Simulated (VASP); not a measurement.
# BaTiO3 (P4mm) in VASP: further runs

The runs below take BaTiO3 through single point, with PBE.

Program: VASP 6.6.1. These are calculated values, not measurements. Logs are shortened: lines on timing, memory, paths and dates and some standing lists are left out, and cuts for length are marked.

### 1 The cell of the first run

The structure is tetragonal, space group P4mm (No. 99). Conventional cell: a = 3.968 Å, b = 3.968 Å, c = 4.492 Å, α = 90.00°, β = 90.00°, γ = 90.00°. Ba (site symmetry 4mm) has 12 O at 2.79 to 3.21 Å and 8 Ti at 3.58 to 3.61 Å within 3.7 Å. Within 2.4 Å of Ti (site symmetry 4mm) lie 5 O at 1.78 to 2.01 Å. Within 2.4 Å of O (site symmetry 4mm) lie 1 Ti at 1.78 Å. O (site symmetry 2mm) has 2 Ti at 2.01 Å and 2 Ba at 2.79 Å and 6 O at 2.81 to 2.88 Å within 2.9 Å.

### 2 Single point, PBE (14.15 Å³/atom)

The input, INCAR:

```
SYSTEM = BaTiO3
PREC     = Accurate       ! precision mode
ENCUT    = 600            ! plane-wave cutoff, eV
EDIFF    = 1E-6           ! SCF threshold, eV
ISMEAR   = 0              ! smearing method
SIGMA    = 0.02           ! smearing width, eV
LREAL    = .FALSE.        ! projectors in reciprocal space
LASPH    = .TRUE.         ! aspherical terms in the spheres
NELM     = 120            ! most SCF steps
ALGO     = Normal         ! electronic algorithm
ISIF     = 2              ! what is computed and relaxed
LWAVE    = .FALSE.        ! write WAVECAR
LCHARG   = .FALSE.        ! write CHGCAR
GGA      = PE             ! functional
NBANDS   = 28             ! bands
GGA_COMPAT= .FALSE.
```

The input, KPOINTS:

```
Automatic mesh
0
G
  8 8 8
  0 0 0
```

The input, POSCAR:

```
BaTiO3
1.0
    3.9684658968      0.0000000000      0.0000000000
    0.0000000000      3.9684658968      0.0000000000
    0.0000000000      0.0000000000      4.4921246883
Ba Ti O
1 1 3
Direct
    0.0000000000      0.0000000000     -0.0349314132
    0.5000000000      0.5000000000      0.4595549415
    0.5000000000      0.5000000000      0.0624371815
    0.5000000000      0.0000000000      0.5279696451
    0.0000000000      0.5000000000      0.5279696451
```

Potentials or basis: VASP PAW PBE potentials, release 64 (Ba_sv, Ti_sv, O).

Started as:

```
> cat potpaw_PBE.64/Ba_sv/POTCAR potpaw_PBE.64/Ti_sv/POTCAR potpaw_PBE.64/O/POTCAR > POTCAR
> mpirun -np 1 vasp_std > vasp.out
```

OUTCAR:

```text
SYSTEM = BaTiO3
   PREC = Accurate
   ENCUT = 600
   EDIFF = 1E-6
   ISMEAR = 0
   LREAL = .FALSE.
   LASPH = .TRUE.
   NELM = 120
   ISIF = 2
   GGA = PE

 ion  position               nearest neighbor table
   1  0.000  0.000  0.965-   4 2.79   5 2.79   5 2.79   4 2.79   3 2.84   3 2.84   3 2.84   3 2.84
                             4 3.21   5 3.21   5 3.21   4 3.21   2 3.58   2 3.58   2 3.58   2 3.58
   2  0.500  0.500  0.460-   3 1.78   4 2.01   5 2.01   4 2.01   5 2.01   1 3.58   1 3.58   1 3.58
                             1 3.58   1 3.61   1 3.61   1 3.61   1 3.61
   3  0.500  0.500  0.062-   2 1.78   1 2.84   1 2.84   1 2.84   1 2.84
   4  0.500  0.000  0.528-   2 2.01   2 2.01   1 2.79   1 2.79   1 3.21   1 3.21
   5  0.000  0.500  0.528-   2 2.01   2 2.01   1 2.79   1 2.79   1 3.21   1 3.21

  LATTYP: Found a simple tetragonal cell.
 ALAT       =     3.9684658968
 C/A-ratio  =     1.1319549683

  Lattice vectors:

 A1 = (   3.9684658968,   0.0000000000,   0.0000000000)
 A2 = (   0.0000000000,   3.9684658968,   0.0000000000)
 A3 = (   0.0000000000,   0.0000000000,   4.4921246883)

Analysis of symmetry for initial positions (statically):
=====================================================================
 Subroutine PRICEL returns:
 Original cell was already a primitive cell.

 Routine SETGRP: Setting up the symmetry group for a
 simple tetragonal supercell.

 Subroutine GETGRP returns: Found  8 space group operations
 (whereof  8 operations were pure point group operations)
 out of a pool of 16 trial point group operations.

The static configuration has the point symmetry C_4v.

Analysis of symmetry for dynamics (positions and initial velocities):
=====================================================================
 Subroutine PRICEL returns:
 Original cell was already a primitive cell.

 Routine SETGRP: Setting up the symmetry group for a
 simple tetragonal supercell.

 Subroutine GETGRP returns: Found  8 space group operations
 (whereof  8 operations were pure point group operations)
 out of a pool of 16 trial point group operations.

The dynamic configuration has the point symmetry C_4v.

 Subroutine INISYM returns: Found  8 space group operations
 (whereof  8 operations are pure point group operations),
 and found     1 'primitive' translations

----------------------------------------------------------------------------------------

                                     Primitive cell

  volume of cell :      70.7452

  direct lattice vectors                    reciprocal lattice vectors
     3.968465897  0.000000000  0.000000000     0.251986542  0.000000000  0.000000000
     0.000000000  3.968465897  0.000000000     0.000000000  0.251986542  0.000000000
     0.000000000  0.000000000  4.492124688     0.000000000  0.000000000  0.222611808

  length of vectors
     3.968465897  3.968465897  4.492124688     0.251986542  0.251986542  0.222611808

  position of ions in fractional coordinates (direct lattice)
     0.000000000  0.000000000  0.965068587
     0.500000000  0.500000000  0.459554942
     0.500000000  0.500000000  0.062437182
     0.500000000  0.000000000  0.527969645
     0.000000000  0.500000000  0.527969645

  ion indices of the primitive-cell ions
   primitive index   ion index
                 1           1
                 2           2
                 3           3
                 4           4
                 5           5

----------------------------------------------------------------------------------------

 KPOINTS: Automatic mesh

Automatic generation of k-mesh.
 Grid dimensions read from file:
 generate k-points for:    8    8    8

 Generating k-lattice:

  Cartesian coordinates                     Fractional coordinates (reciprocal lattice)
     0.031498318  0.000000000  0.000000000     0.125000000  0.000000000  0.000000000
     0.000000000  0.031498318  0.000000000     0.000000000  0.125000000  0.000000000
     0.000000000  0.000000000  0.027826476     0.000000000  0.000000000  0.125000000

  Length of vectors
     0.031498318  0.031498318  0.027826476

  Shift w.r.t. Gamma in fractional coordinates (k-lattice)
     0.000000000  0.000000000  0.000000000

 Subroutine IBZKPT returns following result:
 ===========================================

 Found     75 irreducible k-points:

 Following reciprocal coordinates:
            Coordinates               Weight
  0.000000  0.000000  0.000000      1.000000
  0.125000  0.000000  0.000000      4.000000
  0.250000  0.000000  0.000000      4.000000
  0.375000  0.000000  0.000000      4.000000
  0.500000  0.000000  0.000000      2.000000
  0.125000  0.125000  0.000000      4.000000
[... 16 lines left out ...]
  0.375000  0.125000  0.125000     16.000000
  0.500000  0.125000  0.125000      8.000000
 [... further k-points ...]
   k-points           NKPTS =     75   k-points in BZ     NKDIM =     75   number of bands    NBANDS=     28
   number of dos      NEDOS =    301   number of ions     NIONS =      5
   total plane-waves  NPLWV =  36864
   dimension x,y,z NGX =    32 NGY =   32 NGZ =   36
   dimension x,y,z NGXF=    64 NGYF=   64 NGZF=   72
   ions per type =               1   1   3
   NGX,Y,Z   is equivalent  to a cutoff of  13.41, 13.41, 13.32 a.u.
   NGXF,Y,Z  is equivalent  to a cutoff of  26.81, 26.81, 26.65 a.u.
 SYSTEM =  BaTiO3
   PREC   = accura    normal or accurate (medium, high low for compatibility)
   ISTART =      0    job   : 0-new  1-cont  2-samecut
   ICHARG =      2    charge: 1-file 2-atom 10-const
   ISPIN  =      1    spin polarized calculation?
   LNONCOLLINEAR =      F non collinear calculations
   LSORBIT =      F    spin-orbit coupling
   LASPH  =      T    aspherical Exc in radial PAW
   ENCUT  =  600.0 eV  44.10 Ry    6.64 a.u.   7.93  7.93  8.97*2*pi/ulx,y,z
   NELM   =    120;   NELMIN=  2; NELMDL= -5     # of ELM steps
   EDIFF  = 0.1E-05   stopping-criterion for ELM
   LREAL  =      F    real-space projection
   EDIFFG = 0.1E-04   stopping-criterion for IOM
   NSW    =      0    number of steps for IOM
   IBRION =     -1    ionic relax: 0-MD 1-quasi-New 2-CG
   NFREE  =      0    steps in history (QN), initial steepest desc. (CG)
   ISIF   =      2    stress and relaxation
   ISYM   =      2    0-nonsym 1-usesym 2-fastsym
   POTIM  = 0.5000    time-step for ionic-motion
   TEBEG  =    0.0;   TEEND  =   0.0 temperature during run
   PSTRESS=    0.0 pullay stress
   NELECT =      40.0000    total number of electrons
   NUPDOWN=      -1.0000    fix difference up-down
   EMIN   =  10.00;   EMAX   =-10.00  energy-range for DOS
   EFERMI =   0.00;   METHOD = LEGACY
   ISMEAR =     0;   SIGMA  =   0.02  broadening in eV -4-tet -1-fermi 0-gaus
   EFERMI_NEDOS =   21; number of points for ismear=-14 and -15
   IALGO  =     38    algorithm
   IMIX   =      4    mixing-type and parameters
     AMIX     =   0.40;   BMIX     =  1.00
     AMIX_MAG =   1.60;   BMIX_MAG =  1.00
  volume/ion in A,a.u.               =      14.15        95.48
  Fermi-wavevector in a.u.,A,eV,Ry     =   1.353721  2.558162 24.933495  1.832560
  Thomas-Fermi vector in A             =   2.480953
   LORBIT       =      0    0 simple, 1 ext, 2 COOP (PROOUT), +10 PAW based schemes
   GGA     = PE    functional components
   LHFCALC =     F    Hartree Fock is set to
   AEXX    =    0.0000 exact exchange contribution
   IVDW    =     0    specifies the selected vdW correction
   LEPSILON=     F    determine dielectric tensor
   LRPA    =     F    only Hartree local field effects (RPA)
 non-spin polarized calculation
 Gauss-broadening in eV      SIGMA  =   0.02
  energy-cutoff  :      600.00
  volume of cell :       70.75
 maximum number of plane-waves:      2380
 NGX is ok and might be reduce to    32

 number of electron      39.9999983 magnetization

 Free energy of the ion-electron system (eV)
  ---------------------------------------------------
  ext. energy  EPLUGINS =         0.00000000
  ---------------------------------------------------
  free energy    TOTEN  =       -40.01976512 eV

  energy without entropy =      -40.01976512  energy(sigma->0) =      -40.01976512

 E-fermi :   3.6680     XC(G=0): -10.6825

 val. band max:        3.5036897206   @ k =   0.5000   0.5000   0.5000
 cond. band min:       5.3083221340   @ k =   0.0000   0.0000   0.0000
 fundamental gap:      1.8046324134
 Fermi energy:         3.6680461229

 k-point     1 :       0.0000    0.0000    0.0000
  band No.  band energies     occupation
      1     -53.2516      2.00000
      2     -29.6580      2.00000
      3     -29.4308      2.00000
      4     -29.4308      2.00000
      5     -22.0787      2.00000
      6     -13.5816      2.00000
[... 20 lines left out ...]
     27       8.7456      0.00000
     28       9.3214      0.00000

 k-point     2 :       0.1250    0.0000    0.0000
  band No.  band energies     occupation
      1     -53.2514      2.00000
      2     -29.6576      2.00000
      3     -29.4386      2.00000
      4     -29.4305      2.00000
      5     -22.0645      2.00000
      6     -13.5774      2.00000
[... 20 lines left out ...]
     27       8.9597      0.00000
     28       9.6869      0.00000

 k-point     3 :       0.2500    0.0000    0.0000
  band No.  band energies     occupation
      1     -53.2510      2.00000
      2     -29.6568      2.00000
      3     -29.4573      2.00000
      4     -29.4298      2.00000
      5     -22.0298      2.00000
      6     -13.6076      2.00000
[... 20 lines left out ...]
     27       9.4966      0.00000
     28      10.5491      0.00000

 k-point     4 :       0.3750    0.0000    0.0000
  band No.  band energies     occupation
      1     -53.2506      2.00000
      2     -29.6559      2.00000
      3     -29.4759      2.00000
      4     -29.4291      2.00000
      5     -21.9945      2.00000
      6     -13.6773      2.00000
[... 578 lines left out ...]
     27       9.7219      0.00000
     28      10.5671      0.00000

 k-point    23 :       0.3750    0.1250    0.1250
  band No.  band energies     occupation
      1     -53.2505      2.00000
      2     -29.6572      2.00000
      3     -29.4754      2.00000
      4     -29.4367      2.00000
      5     -21.9807      2.00000
      6     -13.5938      2.00000
[... 20 lines left out ...]
     27      10.3385      0.00000
     28      10.9683      0.00000

 k-point    24 :       0.5000    0.1250    0.1250
  band No.  band energies     occupation
      1     -53.2503      2.00000
      2     -29.6568      2.00000
      3     -29.4830      2.00000
      4     -29.4364      2.00000
      5     -21.9668      2.00000
      6     -13.6185      2.00000
[... 20 lines left out ...]
     27      10.6938      0.00000
     28      11.0297      0.00000

 [... further k-points ...]

------------------------ aborting loop because EDIFF is reached ----------------------------------------

  FORCE on cell =-STRESS in cart. coord.  units (eV):
  Direction    XX          YY          ZZ          XY          YZ          ZX
  --------------------------------------------------------------------------------------
  -------------------------------------------------------------------------------------
  Total       -0.8555331     -0.8555331     -0.7995403      0.0000000      0.0000000      0.0000000
  in kB      -19.3753821    -19.3753821    -18.1073050      0.0000000      0.0000000      0.0000000
  external PRESSURE =     -18.9526897 kB  Pullay stress =       0.0000000 kB

 VOLUME and BASIS-vectors are now :
 -----------------------------------------------------------------------------
  energy-cutoff  :      600.00
  volume of cell :       70.75
      direct lattice vectors                 reciprocal lattice vectors
     3.968465897  0.000000000  0.000000000     0.251986542  0.000000000  0.000000000
     0.000000000  3.968465897  0.000000000     0.000000000  0.251986542  0.000000000
     0.000000000  0.000000000  4.492124688     0.000000000  0.000000000  0.222611808

 POSITION                                       TOTAL-FORCE (eV/Angst)
 -----------------------------------------------------------------------------------
      0.00000      0.00000      4.33521         0.000000      0.000000      0.090264
      1.98423      1.98423      2.06438         0.000000      0.000000      0.090203
      1.98423      1.98423      0.28048         0.000000      0.000000     -0.088165
      1.98423      0.00000      2.37171         0.000000      0.000000     -0.046151
      0.00000      1.98423      2.37171         0.000000     -0.000000     -0.046151
 -----------------------------------------------------------------------------------
    total drift:                                0.000000     -0.000000      0.000363

  FREE ENERGIE OF THE ION-ELECTRON SYSTEM (eV)
  ---------------------------------------------------
  free  energy   TOTEN  =       -40.0197651212 eV

  energy  without entropy=      -40.0197651212  energy(sigma->0) =      -40.01976512
```

Run time: 5.1 min. Hardware: 1 thread of Oxide Virtual Turin-like, shared host; peak memory 0.28 GiB.

Results:

```yaml
Free_energy: -40.0198 eV
Pressure: -1.9 GPa
Largest_force: 0.090 eV/Å
Band_gap_on_the_k_mesh: 1.80 eV (least direct gap 2.51 eV)
```

Forces on the atoms (eV/Å):
```
Ba   0.000  0.000  0.090
Ti   0.000  0.000  0.090
O    0.000  0.000 -0.088
O    0.000  0.000 -0.046
O    0.000  0.000 -0.046
```

Stress tensor (GPa, compression positive):
```
-1.94  0.00  0.00
 0.00 -1.94  0.00
 0.00  0.00 -1.81
```

Levels at points of the mesh, in eV from the valence-band top:
```csv
k point,band 16,band 17,band 18,band 19,band 20,band 21,band 22,band 23,band 24,band 25
"(0.00, 0.00, 0.00)",-2.19,-1.64,-1.58,-0.71,-0.71,1.80,2.86,2.86,3.83,4.23
"(0.50, 0.00, 0.00)",-2.16,-2.08,-2.04,-1.93,-1.73,2.84,3.27,3.41,3.98,5.06
"(0.50, 0.50, 0.00)",-3.28,-2.39,-1.22,-1.22,-0.03,3.34,3.46,3.46,3.83,7.07
"(0.00, 0.00, 0.50)",-2.41,-2.24,-2.05,-0.74,-0.74,1.88,3.37,3.37,4.02,5.41
"(0.50, 0.00, 0.50)",-2.50,-2.03,-1.52,-1.31,-0.87,3.36,3.37,3.38,4.65,6.13
"(0.50, 0.50, 0.50)",-2.81,-2.81,-0.91,-0.91,0.00,3.65,3.65,3.86,5.17,6.05
```

Caveat: spin-orbit coupling is left out, which moves the levels of the heavy elements. A k mesh can miss the band edges.

### 3 Single point, PBE (14.68 Å³/atom)

This run uses another cell than the first one, of 14.68 Å³/atom.

The input, INCAR:

```
PREC     = Accurate       # precision mode
ENCUT    = 600            # plane-wave cutoff, eV
EDIFF    = 1E-6           # SCF threshold, eV
ISMEAR   = 0              # smearing method
SIGMA    = 0.02           # smearing width, eV
LREAL    = False          # projectors in reciprocal space
LASPH    = True           # aspherical terms in the spheres
NELM     = 120            # most SCF steps
ALGO     = Normal         # electronic algorithm
ISIF     = 2              # what is computed and relaxed
LWAVE    = False          # write WAVECAR
LCHARG   = False          # write CHGCAR
GGA      = PE             # functional
NBANDS   = 28             # bands
GGA_COMPAT= False
```

The input, KPOINTS:

```
regular mesh
0
Gamma
  8 8 8
```

The input, POSCAR:

```
BaTiO3
1.0
    3.9313607562      0.0000000000      0.0000000000
    0.0000000000      3.9313607562      0.0000000000
    0.0000000000      0.0000000000      4.7500494544
Ba Ti O
1 1 3
Direct
    0.0000000000      0.0000000000     -0.0592526310
    0.5000000000      0.5000000000      0.4524948015
    0.5000000000      0.5000000000      0.0786346931
    0.5000000000      0.0000000000      0.5355615682
    0.0000000000      0.5000000000      0.5355615682
```

Potentials or basis: VASP PAW PBE potentials, release 64 (Ba_sv, Ti_sv, O).

Started as:

```
> cat potpaw_PBE.64/Ba_sv/POTCAR potpaw_PBE.64/Ti_sv/POTCAR potpaw_PBE.64/O/POTCAR > POTCAR
> mpirun -np 1 vasp_std > vasp.out
```

Wall time 4.6 min (1 thread of Oxide Virtual Turin-like, shared host); peak memory 0.29 GiB.

The run converged. Its results:

| Quantity | Value |
| --- | --- |
| Free energy | -39.9668 eV |
| Pressure | -2.3 GPa |
| Largest force | 0.134 eV/Å |
| Band gap on the k mesh | 1.85 eV (least direct gap 2.62 eV) |

Forces in eV/Å, atoms in the order of the input:
```
Ba   0.000  0.000  0.134
Ti   0.000  0.000  0.084
O    0.000  0.000 -0.086
O    0.000  0.000 -0.066
O    0.000  0.000 -0.066
```

Stress tensor (GPa, compression positive):
```
-2.38  0.00  0.00
 0.00 -2.38  0.00
 0.00  0.00 -2.16
```

Levels at points of the mesh, in eV from the valence-band top:
| k point | band 18 | band 19 | band 20 | band 21 | band 22 | band 23 |
| --- | --- | --- | --- | --- | --- | --- |
| (0.00, 0.00, 0.00) | -1.83 | -0.77 | -0.77 | 1.85 | 3.23 | 3.23 |
| (0.50, 0.00, 0.00) | -2.16 | -2.11 | -1.71 | 3.14 | 3.20 | 3.32 |
| (0.50, 0.50, 0.00) | -1.19 | -1.19 | -0.02 | 2.86 | 3.37 | 3.37 |
| (0.00, 0.00, 0.50) | -2.15 | -0.73 | -0.73 | 1.90 | 3.48 | 3.48 |
| (0.50, 0.00, 0.50) | -1.77 | -1.46 | -1.04 | 3.17 | 3.32 | 3.46 |
| (0.50, 0.50, 0.50) | -1.25 | -1.25 | 0.00 | 3.48 | 3.48 | 3.73 |

Caveat: spin-orbit coupling is left out, which moves the levels of the heavy elements. A k mesh can miss the band edges.
